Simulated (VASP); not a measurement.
Ti6Ge:

```
CELL_PARAMETERS angstrom
4.23374 0.00000 0.00000
0.00000 4.23374 0.00000
0.00000 0.00000 6.60988
ATOMIC_POSITIONS crystal
Ti 0.00000 0.00000 0.50000
Ti 0.00000 0.00000 0.00000
Ti 0.00000 0.50000 0.81230
Ti 0.50000 0.00000 0.81230
Ti 0.00000 0.50000 0.18770
Ti 0.50000 0.00000 0.18770
Ge 0.50000 0.50000 0.50000
```

The cell was generated, and may not be a known phase.

* Program: VASP 6.6.1
* Task: relaxation of cell and atoms
* Functional: PBE
* Potentials or basis: VASP PAW PBE potentials, release 64 (Ti_sv, Ge_d)
* Cutoff: 600 eV
* k mesh: 4 × 4 × 3
* Occupations: gaussian, width 0.2 eV
* Spin: no spin polarisation

At the start: pressure 7.3 GPa; volume 16.93 Å³/atom.

Q: How do energy, volume and symmetry change on relaxing?

A: Over 7 steps the energy falls by 186.6 meV/atom and the volume is 17.55 Å³/atom (+3.7 %); space group P4/mmm (No. 123, to 0.1 Å) before and after.

Step by step:
```
step  energy change (eV)  largest force (eV/Å)  pressure (GPa)  volume (Å³)
   1              0.0000                2.6815            7.30       118.48
   2             -0.8773                0.8136           -5.74       132.21
   3             -0.8794                0.8863           -5.19       131.38
   4             -1.2543                0.4199           -1.04       124.19
   5             -1.2926                0.1704            1.30       121.20
   6             -1.2926                0.1878            1.18       121.40
   7             -1.3061                0.0274           -0.04       122.84
```

Final structure:
```
Ti Ge
1.0
     4.33384    0.00000    0.00000
     0.00000    4.33384    0.00000
     0.00000    0.00000    6.54047
Ti Ge
6 1
Direct
  0.00000 0.00000 0.50000
  0.00000 0.00000 0.00000
  0.00000 0.50000 0.77444
  0.50000 0.00000 0.77444
  0.00000 0.50000 0.22556
  0.50000 0.00000 0.22556
  0.50000 0.50000 0.50000
```

Caveat: the k points lie up to 0.36 Å⁻¹ apart in the final cell.

The PBE cell relaxation behind this (7 atoms in its input) needed 6.2 min of wall time on one MPI rank of AMD EPYC 9R45 (Zen 5). Launch command: `mpirun -np 1 vasp_std > vasp.out`. The host was shared with other jobs, which can slow a run.
